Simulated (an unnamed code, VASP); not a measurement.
**TaSi6Ni8: VASP beside the unnamed code**

```xyz
15
Lattice="0.0000 3.3971 5.5985 5.1384 0.0000 5.5985 5.1384 3.3971 0.0000" Properties=species:S:1:pos:R:3 pbc="T T T"
Si    4.2820    2.6152    3.4368
Si    9.3495    5.8676    8.7467
Si    1.0488    0.9000    2.3600
Si    5.8677    4.2044    7.7891
Si    1.7450    2.4890    5.0580
Si    8.5869    4.1512    5.9009
Ta    8.4844    0.9051    6.3160
Ni    2.7674    0.8289    3.7242
Ni    7.7396    4.3201    9.5632
Ni    2.5640    2.8502    1.9042
Ni    7.5969    5.6440    7.3555
Ni    5.2234    0.7225    4.4307
Ni    5.2110    4.3781    4.5622
Ni    5.1504    2.3349    6.5424
Ni    5.1450    6.1165    6.6521
```

Alike in both runs: functional PBE; k mesh 4 × 4 × 4; occupations methfessel-paxton of order 1, width 0.1 eV; no spin polarisation.

The unnamed code relaxed the structure, and its values are those at the end. VASP's run is a single point on that final structure, the one shown.

|  | VASP | unnamed code |
| --- | --- | --- |
| version | VASP 6.6.1 | unnamed code |
| potentials or method | VASP PAW PBE potentials, release 64 (Si, Ta_pv, Ni), cutoff 520 eV | plane-wave PAW DFT |
| valence electrons in the cell | 115 | 181 |

```csv
,VASP,unnamed code,unnamed code less VASP
rms of the force components (eV/Å),0.011,0.002,-0.0086
```

VASP's potentials hold 115 valence electrons a cell and the unnamed code's 181, so a difference there can come from the potentials and not from the codes.

Spin-orbit coupling is off throughout.

Cost of the runs:

- unnamed code: 76 s of wall time on 8 threads of an Arm Neoverse V1, started by `dft run input.yaml --threads 8 --pin off --max-ram 19783MiB --backend cpu --events-out ev --progress --plain --runs-dir out`.

Each run was timed once on a host shared with other jobs, which can slow it. The unnamed code's time covers its whole relaxation, of 7 steps. The unnamed code was a development build.
